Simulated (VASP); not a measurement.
A run of VASP 6.6.1:

Contents of INCAR:

```
SYSTEM = PtSe2S
ALGO = Normal ; DIPOL = 0.5 0.5 0.339
EDIFF = 1E-6 ; ENCUT = 400
GGA = PE ; GGA_COMPAT = .FALSE.
IDIPOL = 3 ; ISIF = 2
ISMEAR = 0 ; ISPIN = 2
IVDW = 12 ; LASPH = .TRUE.
LCHARG = .FALSE. ; LDIPOL = .TRUE.
LMAXMIX = 4 ; LORBIT = 11
LREAL = .FALSE. ; LWAVE = .FALSE.
MAGMOM = 0 0 0 2 ; NBANDS = 26
NELM = 200 ; NELMDL = -8
PREC = Accurate ; SIGMA = 0.05
```

Contents of KPOINTS:

```
k-points
0
G
  9 9 1
  0 0 0
```

File POSCAR:

```
PtSe2S
1.0
    3.7070357926      0.0000000000      0.0000000000
   -1.8535178963      3.2103871691      0.0000000000
    0.0000000000      0.0000000000     19.6490807299
Se Pt S
2 1 1
Direct
    0.6666666667      0.3333333333      0.2035718645
    0.3333333333      0.6666666667      0.3383914404
    0.0000000000      0.0000000000      0.2709816524
    1.2222222222     -0.2222222222      0.5424722345
```

Potentials or basis: VASP PAW PBE potentials, release 64 (Se, Pt, S).

Command:

```bash
$ cat potpaw_PBE.64/Se/POTCAR potpaw_PBE.64/Pt/POTCAR potpaw_PBE.64/S/POTCAR > POTCAR
$ mpirun -np 1 vasp_std > vasp.out
```

Hardware: 1 thread of Oxide Virtual Turin-like Processor, on a shared host.

Problem. Estimate the wall time of this run.

Solution. Run time: 8 min on 1 thread of Oxide Virtual Turin-like Processor (shared host), peak memory 0.39 GiB. Counts: scf iterations 41, k points 25.
